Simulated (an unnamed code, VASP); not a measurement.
## One calculation of In3GaSbN, two programs

```
CELL_PARAMETERS angstrom
2.60304 -6.26185 0.00000
2.60304 6.26185 0.00000
0.00000 0.00000 5.45100
ATOMIC_POSITIONS crystal
In 0.17577 0.82423 0.50000
In 0.82423 0.17577 0.50000
In 0.00000 0.00000 0.00000
Ga 0.50000 0.50000 0.00000
Sb 0.50000 0.50000 0.50000
N 0.00000 0.00000 0.50000
```

Alike in both runs: task relaxation of cell and atoms; functional PBE; k mesh 8 × 8 × 8; occupations gaussian, width 0.1 eV; no spin polarisation.

```csv
,VASP,unnamed code
version,VASP 6.6.1,unnamed code
potentials or method,"VASP PAW PBE potentials, release 64 (In_d, Ga_d, Sb, N)","scalar-relativistic, plane waves, PAW"
plane-wave cutoff (eV),600,420
valence electrons in the cell,62,72
```

```tsv
	VASP	unnamed code	unnamed code less VASP
gap on the k mesh at the Fermi level, each at its own relaxed structure (eV)	none	none	-
relaxed volume (Å³/atom)	29.61	29.62	+0.005
relaxed length of the cell vector where the two differ most in proportion (Å)	6.784	6.781	-0.0023
```

A gap of «none» marks a metal or a gap that the smearing closes. VASP's potentials hold 62 valence electrons a cell and the unnamed code's 72, so a difference there can come from the potentials and not from the codes.

Spin-orbit coupling is off throughout.

Cost of the runs:

|  | VASP | unnamed code |
| --- | --- | --- |
| wall time | not given | 102 s |
| run on | 4 cores (one MPI rank each) | 1 thread |
| processor | virtual AMD Turin | Intel Xeon at 2.7 GHz |
| launch command | `mpirun -np 4 vasp_std > vasp.out` | `dft run input.yaml --threads 1 --pin off --max-ram 2560MiB --backend cpu --events-out ev --progress --plain --runs-dir out` |

Each run was timed once on a host shared with other jobs, which can slow it. The unnamed code's time covers its whole relaxation, of 2 steps. The unnamed code was a development build.
